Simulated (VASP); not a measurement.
# AlN (F-43m) in VASP: single point with PBEsol

Aim: the single point of AlN with PBEsol.

Everything below comes from runs of VASP 6.6.1. Logs are shortened: lines on timing, memory, paths and dates and some standing lists are left out, and cuts for length are marked.

## 1. The cell of the first run

Symmetry: F-43m, No. 216, cubic system. Conventional cell: a = 4.377 Å, b = 4.377 Å, c = 4.377 Å, α = 90.00°, β = 90.00°, γ = 90.00°. Al (site symmetry -43m) has 4 N at 1.90 Å within 2.5 Å. Within 2.5 Å of N (site symmetry -43m) lie 4 Al at 1.90 Å.

## 2. Single point, PBEsol

INCAR

```
SYSTEM = AlN
PREC     = Accurate       ! precision mode
ENCUT    = 600            ! plane-wave cutoff, eV
EDIFF    = 1E-6           ! SCF threshold, eV
ISMEAR   = 0              ! smearing method
SIGMA    = 0.02           ! smearing width, eV
LREAL    = .False.        ! projectors in reciprocal space
LASPH    = .True.         ! aspherical terms in the spheres
NELM     = 120            ! most SCF steps
ALGO     = Normal         ! electronic algorithm
ISIF     = 2              ! what is computed and relaxed
LWAVE    = .False.        ! write WAVECAR
LCHARG   = .False.        ! write CHGCAR
GGA      = PS             ! functional
NBANDS   = 11             ! bands
GGA_COMPAT= .False.
```

KPOINTS

```
regular mesh
0
Gamma
  14 14 14
  0 0 0
```

POSCAR

```
AlN
1.0
    0.0000000000      2.1886938987      2.1886938987
    2.1886938987      0.0000000000      2.1886938987
    2.1886938987      2.1886938987      0.0000000000
Al N
1 1
Direct
    0.0000000000      0.0000000000      0.0000000000
    0.2500000000      0.2500000000      0.2500000000
```

Potentials or basis: VASP PAW PBE potentials, release 64 (Al, N).

On the command line:

```console
> cat potpaw_PBE.64/Al/POTCAR potpaw_PBE.64/N/POTCAR > POTCAR
> mpirun -np 1 vasp_std > vasp.out
```

OUTCAR:

```text
SYSTEM = AlN
   PREC = Accurate
   ENCUT = 600
   EDIFF = 1E-6
   ISMEAR = 0
   LREAL = .False.
   LASPH = .True.
   NELM = 120
   ISIF = 2
   GGA = PS

 ion  position               nearest neighbor table
   1  0.000  0.000  0.000-   2 1.90   2 1.90   2 1.90   2 1.90
   2  0.250  0.250  0.250-   1 1.90   1 1.90   1 1.90   1 1.90

  LATTYP: Found a face centered cubic cell.
 ALAT       =     4.3773877974

  Lattice vectors:

 A1 = (   0.0000000000,   2.1886938987,   2.1886938987)
 A2 = (   2.1886938987,   0.0000000000,   2.1886938987)
 A3 = (   2.1886938987,   2.1886938987,   0.0000000000)

Analysis of symmetry for initial positions (statically):
=====================================================================
 Subroutine PRICEL returns:
 Original cell was already a primitive cell.

 Routine SETGRP: Setting up the symmetry group for a
 face centered cubic supercell.

 Subroutine GETGRP returns: Found 24 space group operations
 (whereof 24 operations were pure point group operations)
 out of a pool of 48 trial point group operations.

The static configuration has the point symmetry T_d .

Analysis of symmetry for dynamics (positions and initial velocities):
=====================================================================
 Subroutine PRICEL returns:
 Original cell was already a primitive cell.

 Routine SETGRP: Setting up the symmetry group for a
 face centered cubic supercell.

 Subroutine GETGRP returns: Found 24 space group operations
 (whereof 24 operations were pure point group operations)
 out of a pool of 48 trial point group operations.

The dynamic configuration has the point symmetry T_d .

 Subroutine INISYM returns: Found 24 space group operations
 (whereof 24 operations are pure point group operations),
 and found     1 'primitive' translations

----------------------------------------------------------------------------------------

                                     Primitive cell

  volume of cell :      20.9694

  direct lattice vectors                    reciprocal lattice vectors
     0.000000000  2.188693899  2.188693899    -0.228446746  0.228446746  0.228446746
     2.188693899  0.000000000  2.188693899     0.228446746 -0.228446746  0.228446746
     2.188693899  2.188693899  0.000000000     0.228446746  0.228446746 -0.228446746

  length of vectors
     3.095280595  3.095280595  3.095280595     0.395681372  0.395681372  0.395681372

  position of ions in fractional coordinates (direct lattice)
     0.000000000  0.000000000  0.000000000
     0.250000000  0.250000000  0.250000000

  ion indices of the primitive-cell ions
   primitive index   ion index
                 1           1
                 2           2

----------------------------------------------------------------------------------------

 KPOINTS: regular mesh

Automatic generation of k-mesh.
 Grid dimensions read from file:
 generate k-points for:   14   14   14

 Generating k-lattice:

  Cartesian coordinates                     Fractional coordinates (reciprocal lattice)
    -0.016317625  0.016317625  0.016317625     0.071428571  0.000000000  0.000000000
     0.016317625 -0.016317625  0.016317625     0.000000000  0.071428571  0.000000000
     0.016317625  0.016317625 -0.016317625     0.000000000  0.000000000  0.071428571

  Length of vectors
     0.028262955  0.028262955  0.028262955

  Shift w.r.t. Gamma in fractional coordinates (k-lattice)
     0.000000000  0.000000000  0.000000000

 Subroutine IBZKPT returns following result:
 ===========================================

 Found    104 irreducible k-points:

 Following reciprocal coordinates:
            Coordinates               Weight
  0.000000  0.000000  0.000000      1.000000
  0.071429  0.000000  0.000000      8.000000
  0.142857  0.000000  0.000000      8.000000
  0.214286  0.000000  0.000000      8.000000
  0.285714  0.000000  0.000000      8.000000
  0.357143  0.000000  0.000000      8.000000
[... 16 lines left out ...]
  0.214286  0.142857  0.000000     24.000000
  0.285714  0.142857  0.000000     24.000000
 [... further k-points ...]
   k-points           NKPTS =    104   k-points in BZ     NKDIM =    104   number of bands    NBANDS=     11
   number of dos      NEDOS =    301   number of ions     NIONS =      2
   total plane-waves  NPLWV =  21952
   dimension x,y,z NGX =    28 NGY =   28 NGZ =   28
   dimension x,y,z NGXF=    56 NGYF=   56 NGZF=   56
   ions per type =               1   1
   NGX,Y,Z   is equivalent  to a cutoff of  15.04, 15.04, 15.04 a.u.
   NGXF,Y,Z  is equivalent  to a cutoff of  30.08, 30.08, 30.08 a.u.
 SYSTEM =  AlN
   PREC   = accura    normal or accurate (medium, high low for compatibility)
   ISTART =      0    job   : 0-new  1-cont  2-samecut
   ICHARG =      2    charge: 1-file 2-atom 10-const
   ISPIN  =      1    spin polarized calculation?
   LNONCOLLINEAR =      F non collinear calculations
   LSORBIT =      F    spin-orbit coupling
   LASPH  =      T    aspherical Exc in radial PAW
   ENCUT  =  600.0 eV  44.10 Ry    6.64 a.u.   6.18  6.18  6.18*2*pi/ulx,y,z
   NELM   =    120;   NELMIN=  2; NELMDL= -5     # of ELM steps
   EDIFF  = 0.1E-05   stopping-criterion for ELM
   LREAL  =      F    real-space projection
   EDIFFG = 0.1E-04   stopping-criterion for IOM
   NSW    =      0    number of steps for IOM
   IBRION =     -1    ionic relax: 0-MD 1-quasi-New 2-CG
   NFREE  =      0    steps in history (QN), initial steepest desc. (CG)
   ISIF   =      2    stress and relaxation
   ISYM   =      2    0-nonsym 1-usesym 2-fastsym
   POTIM  = 0.5000    time-step for ionic-motion
   TEBEG  =    0.0;   TEEND  =   0.0 temperature during run
   PSTRESS=    0.0 pullay stress
   NELECT =       8.0000    total number of electrons
   NUPDOWN=      -1.0000    fix difference up-down
   EMIN   =  10.00;   EMAX   =-10.00  energy-range for DOS
   EFERMI =   0.00;   METHOD = LEGACY
   ISMEAR =     0;   SIGMA  =   0.02  broadening in eV -4-tet -1-fermi 0-gaus
   EFERMI_NEDOS =   21; number of points for ismear=-14 and -15
   IALGO  =     38    algorithm
   IMIX   =      4    mixing-type and parameters
     AMIX     =   0.40;   BMIX     =  1.00
     AMIX_MAG =   1.60;   BMIX_MAG =  1.00
  volume/ion in A,a.u.               =      10.48        70.75
  Fermi-wavevector in a.u.,A,eV,Ry     =   1.187344  2.243754 19.181292  1.409785
  Thomas-Fermi vector in A             =   2.323497
   LORBIT       =      0    0 simple, 1 ext, 2 COOP (PROOUT), +10 PAW based schemes
   GGA     = PS    functional components
   LHFCALC =     F    Hartree Fock is set to
   AEXX    =    0.0000 exact exchange contribution
   IVDW    =     0    specifies the selected vdW correction
   LEPSILON=     F    determine dielectric tensor
   LRPA    =     F    only Hartree local field effects (RPA)
 non-spin polarized calculation
 Gauss-broadening in eV      SIGMA  =   0.02
  energy-cutoff  :      600.00
  volume of cell :       20.97
 maximum number of plane-waves:       725
 NGX is ok and might be reduce to    28

 number of electron       7.9999999 magnetization

 Free energy of the ion-electron system (eV)
  ---------------------------------------------------
  ext. energy  EPLUGINS =         0.00000000
  ---------------------------------------------------
  free energy    TOTEN  =       -15.61302018 eV

  energy without entropy =      -15.61302018  energy(sigma->0) =      -15.61302018

 E-fermi :   5.9739     XC(G=0): -11.1014

 val. band max:        5.8171527237   @ k =   0.0000   0.0000   0.0000
 cond. band min:       9.0010602660   @ k =   0.5000   0.5000   0.0000
 fundamental gap:      3.1839075423
 Fermi energy:         5.9738610611

 k-point     1 :       0.0000    0.0000    0.0000
  band No.  band energies     occupation
      1      -9.1043      2.00000
      2       5.8172      2.00000
      3       5.8172      2.00000
      4       5.8172      2.00000
      5       9.8933      0.00000
      6      18.2227      0.00000
      7      18.2227      0.00000
      8      18.2227      0.00000
      9      23.3531      0.00000
     10      23.3531      0.00000
     11      24.6928      0.00000

 k-point     2 :       0.0714    0.0000    0.0000
  band No.  band energies     occupation
      1      -9.0288      2.00000
      2       5.3653      2.00000
      3       5.7901      2.00000
      4       5.7901      2.00000
      5      10.2673      0.00000
      6      18.0123      0.00000
      7      18.3008      0.00000
      8      18.3008      0.00000
      9      22.4835      0.00000
     10      22.4835      0.00000
     11      24.1952      0.00000

 k-point     3 :       0.1429    0.0000    0.0000
  band No.  band energies     occupation
      1      -8.8081      2.00000
      2       4.3429      2.00000
      3       5.7163      2.00000
      4       5.7163      2.00000
      5      11.0467      0.00000
      6      17.5049      0.00000
      7      18.4064      0.00000
      8      18.4064      0.00000
      9      21.6506      0.00000
     10      21.6506      0.00000
     11      23.4517      0.00000

 k-point     4 :       0.2143    0.0000    0.0000
  band No.  band energies     occupation
      1      -8.4604      2.00000
      2       3.1415      2.00000
      3       5.6146      2.00000
      4       5.6146      2.00000
      5      11.8237      0.00000
      6      16.9144      0.00000
      7      18.2157      0.00000
      8      18.2157      0.00000
      9      21.6157      0.00000
     10      21.6157      0.00000
     11      22.9410      0.00000
[... 239 lines left out ...]
 k-point    22 :       0.1429    0.1429    0.0000
  band No.  band energies     occupation
      1      -8.7101      2.00000
      2       4.4197      2.00000
      3       5.4186      2.00000
      4       5.4186      2.00000
      5      11.3328      0.00000
      6      17.1091      0.00000
      7      18.7696      0.00000
      8      18.7696      0.00000
      9      18.9139      0.00000
     10      23.9669      0.00000
     11      25.9499      0.00000

 k-point    23 :       0.2143    0.1429    0.0000
  band No.  band energies     occupation
      1      -8.4537      2.00000
      2       3.6661      2.00000
      3       5.2464      2.00000
      4       5.2937      2.00000
      5      11.8141      0.00000
      6      16.7243      0.00000
      7      17.7243      0.00000
      8      18.9387      0.00000
      9      19.3875      0.00000
     10      23.9291      0.00000
     11      25.6792      0.00000

 k-point    24 :       0.2857    0.1429    0.0000
  band No.  band energies     occupation
      1      -8.0866      2.00000
      2       2.6833      2.00000
      3       5.1048      2.00000
      4       5.1437      2.00000
      5      12.2631      0.00000
      6      16.3120      0.00000
      7      17.0615      0.00000
      8      18.8150      0.00000
      9      20.1247      0.00000
     10      24.1739      0.00000
     11      25.2581      0.00000

 [... further k-points ...]

------------------------ aborting loop because EDIFF is reached ----------------------------------------

  FORCE on cell =-STRESS in cart. coord.  units (eV):
  Direction    XX          YY          ZZ          XY          YZ          ZX
  --------------------------------------------------------------------------------------
  -------------------------------------------------------------------------------------
  Total       -0.0181362     -0.0181362     -0.0181362      0.0000000     -0.0000000      0.0000000
  in kB       -1.3857046     -1.3857046     -1.3857046      0.0000000     -0.0000000      0.0000000
  external PRESSURE =      -1.3857046 kB  Pullay stress =       0.0000000 kB

 VOLUME and BASIS-vectors are now :
 -----------------------------------------------------------------------------
  energy-cutoff  :      600.00
  volume of cell :       20.97
      direct lattice vectors                 reciprocal lattice vectors
     0.000000000  2.188693899  2.188693899    -0.228446746  0.228446746  0.228446746
     2.188693899  0.000000000  2.188693899     0.228446746 -0.228446746  0.228446746
     2.188693899  2.188693899  0.000000000     0.228446746  0.228446746 -0.228446746

 POSITION                                       TOTAL-FORCE (eV/Angst)
 -----------------------------------------------------------------------------------
      0.00000      0.00000      0.00000         0.000000     -0.000000     -0.000000
      1.09435      1.09435      1.09435        -0.000000      0.000000      0.000000
 -----------------------------------------------------------------------------------
    total drift:                                0.000000      0.000000      0.000000

  FREE ENERGIE OF THE ION-ELECTRON SYSTEM (eV)
  ---------------------------------------------------
  free  energy   TOTEN  =       -15.6130201766 eV

  energy  without entropy=      -15.6130201766  energy(sigma->0) =      -15.61302018
```

It took 22 s on 1 thread of AMD EPYC 7R13 (Zen 3), shared host; peak memory 0.14 GiB.

Results:

| Quantity | Value |
| --- | --- |
| Free energy | -15.6130 eV |
| Pressure | -0.1 GPa |
| Band gap on the k mesh | 3.18 eV (least direct gap 4.08 eV) |

Caveat: the PAW data sets were made with another functional, which shifts forces and pressure a little.
